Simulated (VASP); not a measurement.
# Ca4Au in VASP: further runs, part 2 of 2

VASP 6.6.1.

## 3. Single point, PBE

This run uses another cell than the first one, of 36.96 Å³/atom.

Input file INCAR:

```
PREC = Accurate ; ENCUT = 520
EDIFF = 1E-7 ; ISMEAR = 0
SIGMA = 0.1 ; LREAL = False
LASPH = True ; NELM = 60
ALGO = Fast ; ISIF = 2
LWAVE = False ; LCHARG = False
GGA = PE ; NBANDS = 34
```

Input file KPOINTS:

```
Automatic mesh
0
Gamma
  8 8 8
```

Input file POSCAR:

```
Ca4Au
1.0
   -3.5881665678      3.5881665678      3.5881665678
    3.5881665678     -3.5881665678      3.5881665678
    3.5881665678      3.5881665678     -3.5881665678
Ca Au
4 1
Direct
    0.0000000000      0.5000000000      0.0000000000
    0.5000000000      0.5000000000      0.5000000000
    0.0000000000      0.0000000000      0.5000000000
    0.5000000000      0.0000000000      0.0000000000
    0.0000000000      0.0000000000      0.0000000000
```

Potentials or basis: VASP PAW PBE potentials, release 64 (Ca_sv, Au).

Command:

```
$ cat potpaw_PBE.64/Ca_sv/POTCAR potpaw_PBE.64/Au/POTCAR > POTCAR
$ mpirun -np 1 vasp_std > vasp.out
```

OUTCAR:

```text
PREC = Accurate
   ENCUT = 520
   EDIFF = 1E-7
   ISMEAR = 0
   LREAL = False
   LASPH = True
   NELM = 60
   ISIF = 2
   GGA = PE

 ion  position               nearest neighbor table
   1  0.000  0.500  0.000-   5 3.11   5 3.11
   2  0.500  0.500  0.500-   5 3.11   5 3.11
   3  0.000  0.000  0.500-   5 3.11   5 3.11
   4  0.500  0.000  0.000-   5 3.11   5 3.11
   5  0.000  0.000  0.000-   1 3.11   2 3.11   3 3.11   4 3.11   3 3.11   1 3.11   4 3.11   2 3.11

  LATTYP: Found a body centered cubic cell.
[... 1091 lines left out ...]
  --------------------------------------------------------------------------------------
  -------------------------------------------------------------------------------------
  Total        0.0179875      0.0179875      0.0179875      0.0000000      0.0000000      0.0000000
  in kB        0.1559564      0.1559564      0.1559564      0.0000000      0.0000000      0.0000000
  external PRESSURE =       0.1559564 kB  Pullay stress =       0.0000000 kB

 VOLUME and BASIS-vectors are now :
 -----------------------------------------------------------------------------
  energy-cutoff  :      520.00
  volume of cell :      184.79
      direct lattice vectors                 reciprocal lattice vectors
    -3.588166568  3.588166568  3.588166568     0.000000000  0.139346931  0.139346931
     3.588166568 -3.588166568  3.588166568     0.139346931  0.000000000  0.139346931
     3.588166568  3.588166568 -3.588166568     0.139346931  0.139346931  0.000000000

 POSITION                                       TOTAL-FORCE (eV/Angst)
 -----------------------------------------------------------------------------------
      1.79408     -1.79408      1.79408        -0.000000      0.000000     -0.000000
      1.79408      1.79408      1.79408         0.000000      0.000000      0.000000
      1.79408      1.79408     -1.79408        -0.000000     -0.000000     -0.000000
     -1.79408      1.79408      1.79408         0.000000     -0.000000     -0.000000
      0.00000      0.00000      0.00000         0.000000      0.000000     -0.000000
 -----------------------------------------------------------------------------------
    total drift:                                0.000000      0.000000     -0.000000

  FREE ENERGIE OF THE ION-ELECTRON SYSTEM (eV)
  ---------------------------------------------------
  free  energy   TOTEN  =       -11.8778328935 eV

  energy  without entropy=      -11.8534861104  energy(sigma->0) =      -11.86565950
```

stdout:

```text
POSCAR found type information on POSCAR CaAu
[... 33 lines left out ...]
 num prob  num prob  num prob  num prob  num prob  num prob  num prob  num prob  num prob  num prob  num prob  num prob  num prob  num prob  num prob  num prob  num prob  num prob  num prob  num prob  num prob  num prob  num prob  num prob  num prob  num prob  num prob  num prob  num prob  num prob  num prob  num prob  num prob  num prob  num prob  num prob  num prob  num prob  num prob  num prob  num prob  num prob  num prob  num prob  num prob  num prob  num prob  num prob  num prob  num prob  num prob  num prob  num prob  num prob  num prob  num prob  num prob  num prob  num prob  num prob  num prob RMM:  26    -0.118778330556E+02    0.39318E-06   -0.21718E-07  1800   0.247E-03    0.190E-03
 num prob  num pro
```

It took 8.6 min on 1 thread of Intel Xeon 8259CL, shared host; peak memory 0.41 GiB.

Results:

| Property | Result |
| --- | --- |
| Free energy | -11.8778 eV |
| Pressure | 0.0 GPa |
| Band gap on the k mesh | zero (an odd number of electrons rules out a gap without spin polarisation) |

Levels at points of the mesh, in eV from the Fermi level:
| k point | band 22 | band 23 | band 24 | band 25 | band 26 | band 27 | band 28 | band 29 |
| --- | --- | --- | --- | --- | --- | --- | --- | --- |
| (0.00, 0.00, 0.00) | -4.53 | -1.78 | 0.05 | 0.05 | 1.08 | 1.08 | 1.08 | 1.30 |
| (0.50, 0.00, 0.00) | -4.28 | -2.39 | -0.73 | -0.37 | -0.34 | 0.63 | 0.81 | 1.10 |
| (0.50, 0.50, 0.50) | -3.84 | -1.62 | -1.62 | -1.62 | -0.25 | -0.25 | 0.54 | 0.54 |

Caveat: spin-orbit coupling is left out, which moves the levels of the heavy elements.

## 4. Relaxation of cell and atoms, PBE

Input file INCAR:

```
PREC = Accurate ; ENCUT = 600
EDIFF = 1E-6 ; ISMEAR = 0
SIGMA = 0.1 ; LREAL = F
LASPH = T ; NELM = 100
ALGO = Fast ; ISIF = 3
LWAVE = F ; LCHARG = F
GGA = PE ; IBRION = 2
NSW = 100 ; EDIFFG = -0.01
```

Input file KPOINTS:

```
regular mesh
0
Gamma
  8 8 8
```

POSCAR, as its differences from that of step 3:

```diff
@@ -2,5 +2,5 @@
 1.0
-   -3.5881665678      3.5881665678      3.5881665678
-    3.5881665678     -3.5881665678      3.5881665678
-    3.5881665678      3.5881665678     -3.5881665678
+   -3.5759876156      3.5759876156      3.5759876156
+    3.5759876156     -3.5759876156      3.5759876156
+    3.5759876156      3.5759876156     -3.5759876156
 Ca Au
```

Command:

```
$ cat potpaw_PBE.64/Ca_sv/POTCAR potpaw_PBE.64/Au/POTCAR > POTCAR
$ mpirun -np 1 vasp_std > vasp.out
```

Run time: 15 min. Hardware: 1 thread of Intel Xeon 8259CL, shared host; peak memory 0.49 GiB.

It converged, with:

| Property | Result |
| --- | --- |
| Free energy | -11.8778 eV |
| Relaxed volume | 37.04 Å³/atom |
| Relaxed cell | a = 6.219 Å, b = 6.219 Å, c = 6.219 Å, α = 109.47°, β = 109.47°, γ = 109.47° |
| Space group after relaxing (to 0.1 Å) | Im-3m (No. 229) |
| Energy gained by relaxing | 0.4 meV/atom |
| Ionic steps | 3 |
| Pressure after relaxing | 0.0 GPa |
| Band gap on the k mesh | zero (an odd number of electrons rules out a gap without spin polarisation) |

The path:
| step | energy change (eV) | largest force (eV/Å) | pressure (GPa) | volume (Å³) |
| --- | --- | --- | --- | --- |
| 1 | 0.0000 | 0.0000 | 0.28 | 182.91 |
| 2 | -0.0018 | 0.0000 | 0.06 | 184.61 |
| 3 | -0.0018 | 0.0000 | -0.01 | 185.19 |

Final structure:
```xyz
5
Lattice="-3.5907 3.5907 3.5907 3.5907 -3.5907 3.5907 3.5907 3.5907 -3.5907" Properties=species:S:1:pos:R:3 pbc="T T T"
Ca    1.7954   -1.7954    1.7954
Ca    1.7954    1.7954    1.7954
Ca    1.7954    1.7954   -1.7954
Ca   -1.7954    1.7954    1.7954
Au    0.0000    0.0000    0.0000
```

Levels at points of the mesh, in eV from the Fermi level:
```
           k point  band 22  band 23  band 24  band 25  band 26  band 27  band 28  band 29
(0.00, 0.00, 0.00)    -4.53    -1.78     0.05     0.05     1.07     1.07     1.07     1.30
(0.50, 0.00, 0.00)    -4.28    -2.39    -0.73    -0.36    -0.34     0.63     0.81     1.11
(0.50, 0.50, 0.50)    -3.84    -1.62    -1.62    -1.62    -0.25    -0.25     0.54     0.54
```

Caveat: spin-orbit coupling is left out, which moves the levels of the heavy elements.

## 5. Single point, PBE

This run uses another cell than the first one, of 36.96 Å³/atom.

Input file INCAR:

```
ALGO     = Normal         # electronic algorithm
EDIFF    = 1E-6           # SCF threshold, eV
ENCUT    = 500            # plane-wave cutoff, eV
GGA      = PE             # functional
GGA_COMPAT= False        
ISIF     = 2              # what is computed and relaxed
ISMEAR   = -4             # smearing method
LASPH    = True           # aspherical terms in the spheres
LCHARG   = False          # write CHGCAR
LREAL    = False          # projectors in reciprocal space
LWAVE    = False          # write WAVECAR
NBANDS   = 34             # bands
NELM     = 120            # most SCF steps
PREC     = Accurate       # precision mode
SIGMA    = 0.1            # smearing width, eV
```

Input file KPOINTS:

```
k-points
0
Gamma
  8 8 8
```

POSCAR, as its differences from that of step 4:

```diff
@@ -2,5 +2,5 @@
 1.0
-   -3.5759876156      3.5759876156      3.5759876156
-    3.5759876156     -3.5759876156      3.5759876156
-    3.5759876156      3.5759876156     -3.5759876156
+   -3.5881665678      3.5881665678      3.5881665678
+    3.5881665678     -3.5881665678      3.5881665678
+    3.5881665678      3.5881665678     -3.5881665678
 Ca Au
```

Command:

```
$ cat potpaw_PBE.64/Ca_sv/POTCAR potpaw_PBE.64/Au/POTCAR > POTCAR
$ mpirun -np 1 vasp_std > vasp.out
```

Run time: 5.7 min. Hardware: 1 thread of Intel Xeon 8481C, shared host; peak memory 0.4 GiB.

It converged, with:

* Free energy: -11.8299 eV
* Pressure: 0.0 GPa
* Band gap on the k mesh: zero (an odd number of electrons rules out a gap without spin polarisation)

Levels at points of the mesh, in eV from the Fermi level:
| k point | band 21 | band 22 | band 23 | band 24 | band 25 | band 26 | band 27 | band 28 | band 29 | band 30 |
| --- | --- | --- | --- | --- | --- | --- | --- | --- | --- | --- |
| (0.00, 0.00, 0.00) | -4.53 | -4.53 | -1.78 | 0.05 | 0.05 | 1.08 | 1.08 | 1.08 | 1.30 | 1.30 |
| (0.50, 0.00, 0.00) | -4.46 | -4.28 | -2.39 | -0.72 | -0.36 | -0.33 | 0.64 | 0.81 | 1.11 | 1.39 |
| (0.50, 0.50, 0.50) | -4.44 | -3.84 | -1.62 | -1.62 | -1.62 | -0.24 | -0.24 | 0.54 | 0.54 | 0.54 |

Caveat: spin-orbit coupling is left out, which moves the levels of the heavy elements; tetrahedron occupations give inexact forces and stress in metals.

## 6. Summary

```csv
task,cell,k mesh,cutoff (eV),smearing,gap on the mesh (eV),pressure (GPa)
single point,"a = 6.194 Å, angles 109.5°, 5 atoms, atomic positions A",4 × 4 × 4,520,gaussian 0.1 eV,none,0.1
single point,"a = 6.215 Å, angles 109.5°, 5 atoms, atomic positions B",8 × 8 × 8,520,gaussian 0.1 eV,none,0.0
relaxation of cell and atoms,"relaxed from a = 6.194 Å, angles 109.5°, 5 atoms, atomic positions B",8 × 8 × 8,600,gaussian 0.1 eV,none,0.0
single point,"a = 6.215 Å, angles 109.5°, 5 atoms, atomic positions B",8 × 8 × 8,500,tetrahedron,none,0.0
```

Alike in all rows: level PBE; potentials or basis VASP PAW PBE potentials, release 64 (Ca_sv, Au); no spin polarisation.

Caveats: spin-orbit coupling is left out, which moves the levels of the heavy elements; tetrahedron occupations give inexact forces and stress in metals (at least some runs).

Absolute energies hang on the potentials; compare differences alone.
